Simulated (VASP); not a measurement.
Here is a VASP 6.6.1 calculation.

File INCAR:

```
SYSTEM = LiBr
PREC = Accurate
ENCUT = 750
EDIFF = 1E-8
ISMEAR = 0
SIGMA = 0.01
LREAL = .FALSE.
LASPH = .TRUE.
NELM = 120
ALGO = Normal
ISIF = 3
LWAVE = .FALSE.
LCHARG = .FALSE.
GGA = PS
IBRION = 6
NFREE = 2
POTIM = 0.015
NSW = 1
GGA_COMPAT = .FALSE.
```

File KPOINTS:

```
Automatic mesh
0
G
  8 8 8
  0 0 0
```

The input POSCAR:

```
LiBr
1.0
    0.0000000000      2.5581673077      2.5581673077
    2.5581673077      0.0000000000      2.5581673077
    2.5581673077      2.5581673077      0.0000000000
Li Br
1 1
Direct
    0.0000000000      0.0000000000      0.0000000000
    0.5000000000      0.5000000000      0.5000000000
```

Potentials or basis: VASP PAW PBE potentials, release 64 (Li_sv, Br).

Launch:

```bash
$ cat potpaw_PBE.64/Li_sv/POTCAR potpaw_PBE.64/Br/POTCAR > POTCAR
$ mpirun -np 1 vasp_std > vasp.out
```

Problem. Predict the elastic constants C11, C12, C44.

Solution. 115, 29, 28 GPa.

Problem. What does it give for the Voigt bulk modulus?

Solution. 58 GPa.

Problem. Estimate the highest phonon frequency at Γ, LO-TO splitting left out.

Solution. 281 cm⁻¹.

Elastic tensor in Voigt notation (GPa, in the Cartesian axes of the cell as first typed):
```
115  29  29   0   0   0
 29 115  29   0   0   0
 29  29 115   0   0   0
  0   0   0  28   0   0
  0   0   0   0  28   0
  0   0   0   0   0  28
```

On the elastic constants: the cell is under a pressure of 7.0 GPa, the mean of the first three numbers on OUTCAR's first "in kB" line. With IBRION = 6, VASP's tables follow a convention in which the nine constants of the upper-left block (C11, C12, …, C33) lack the cell's pressure, while stability, moduli and sound speeds follow from the slopes of stress against strain, which include it. So 7.0 GPa was added to those nine, and the others, such as C44, are unchanged. That makes C11 115 GPa in place of 108, and the Voigt bulk modulus 58 GPa in place of 51.

Caveat: the cell is under stress, which shifts elastic constants; the PAW data sets were made with another functional, which shifts forces and pressure a little.

The PBEsol elastic-constant run behind this (2 atoms in its input) took 3.6 min of wall time on one MPI rank of Intel Xeon Platinum 8488C (Sapphire Rapids). The host was shared with other jobs.
